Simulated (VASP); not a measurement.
Input of a VASP 6.6.1 run:

Contents of INCAR:

```
ALGO     = Normal         # electronic algorithm
EDIFF    = 1E-7           # SCF threshold, eV
EDIFFG   = -0.08          # ionic threshold
ENCUT    = 500            # plane-wave cutoff, eV
GGA      = PE             # functional
GGA_COMPAT= F            
IBRION   = 2              # ionic algorithm
ISIF     = 3              # what is computed and relaxed
ISMEAR   = 0              # smearing method
LASPH    = T              # aspherical terms in the spheres
LCHARG   = F              # write CHGCAR
LREAL    = F              # projectors in reciprocal space
LWAVE    = F              # write WAVECAR
NELM     = 120            # most SCF steps
NELMIN   = 4            
NSW      = 36             # ionic steps
PREC     = Accurate       # precision mode
SIGMA    = 0.15           # smearing width, eV
```

File KPOINTS:

```
k-points
0
Gamma
  2 2 2
```

File POSCAR:

```
SnBrCl3
1.0
    3.7622094500      2.1721126400      3.1609869200
   -3.7622094500      2.1721126400      3.1609869200
    0.0000000000     -4.3442252800      3.1609869200
Sn Br Cl
1 1 3
Direct
    0.4770829100      0.4770829100      0.4770829100
    0.0013040400      0.0013040400      0.0013040400
    0.0286681300      0.5054724800      0.5054724800
    0.5054724800      0.5054724800      0.0286681300
    0.5054724800      0.0286681300      0.5054724800
```

Potentials or basis: VASP PAW PBE potentials, release 64 (Sn_d, Br, Cl).

Command:

```console
$ cat potpaw_PBE.64/Sn_d/POTCAR potpaw_PBE.64/Br/POTCAR potpaw_PBE.64/Cl/POTCAR > POTCAR
$ mpirun -np 1 vasp_std > vasp.out
```

Estimate the space group after relaxing (to 0.1 Å).

R3m (No. 160).

Estimate the relaxed volume.

30.77 Å³/atom.

Estimate the relaxed cell.

a = 5.364 Å, b = 5.364 Å, c = 5.364 Å, α = 87.36°, β = 87.36°, γ = 87.36°.

Stress tensor (GPa, compression positive):
```
-0.33  0.00  0.00
 0.00 -0.33  0.00
 0.00  0.00 -0.22
```

Caveat: the k points lie up to 0.59 Å⁻¹ apart in the final cell.

The PBE cell relaxation behind this (5 atoms in its input) took 4.1 min on one MPI rank of Intel Xeon (Emerald Rapids). The host was shared with other jobs.
